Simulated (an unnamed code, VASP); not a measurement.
## AlZn: VASP beside the unnamed code

```
Al Zn
1.0
     2.81085    0.00000    0.00000
    -1.40543    2.43427    0.00000
     0.00000    0.00000    4.71467
Al Zn
1 1
Direct
  0.00000 0.00000 0.00000
  0.66667 0.33333 0.50000
```

Alike in both runs: functional PBE; k mesh 24 × 24 × 12; occupations gaussian, width 0.1 eV; no spin polarisation.

The unnamed code relaxed the structure, and its values are those at the end. VASP's run is a single point on that final structure, the one shown.

|  | VASP | unnamed code |
| --- | --- | --- |
| version | VASP 6.6.1 | unnamed code |
| potentials or method | VASP PAW PBE potentials, release 64 (Al, Zn) | scalar-relativistic, plane waves, PAW |
| plane-wave cutoff (eV) | 520 | 420 |
| valence electrons in the cell | 15 | 15 |

The unnamed code gave:

```
gap on the k mesh at the Fermi level (eV) : none
pressure (GPa)                            : 0.0
```

Q: Which values does VASP return?

A: gap on the k mesh at the Fermi level (eV): none; pressure (GPa): 0.2.

A gap of «none» marks a metal or a gap that the smearing closes. The functional is the same, so the differences come from potentials, cutoffs and numerics.

Run times:

|  | VASP | unnamed code |
| --- | --- | --- |
| wall time | not given | 74 s |
| run on | 1 core | 1 thread |
| processor | Intel Xeon 6975P-C (Granite Rapids) | Arm Neoverse V1 |
| launch command | `mpirun -np 1 vasp_std > vasp.out` | `dft run input.yaml --threads 1 --pin off --max-ram 2560MiB --backend cpu --events-out ev --progress --plain --runs-dir out` |

Each time is that of a single run on a host shared with other jobs, which can slow it. The unnamed code's time covers its whole relaxation, of 4 steps. The unnamed code was a development build. These times show the scale of the cost.
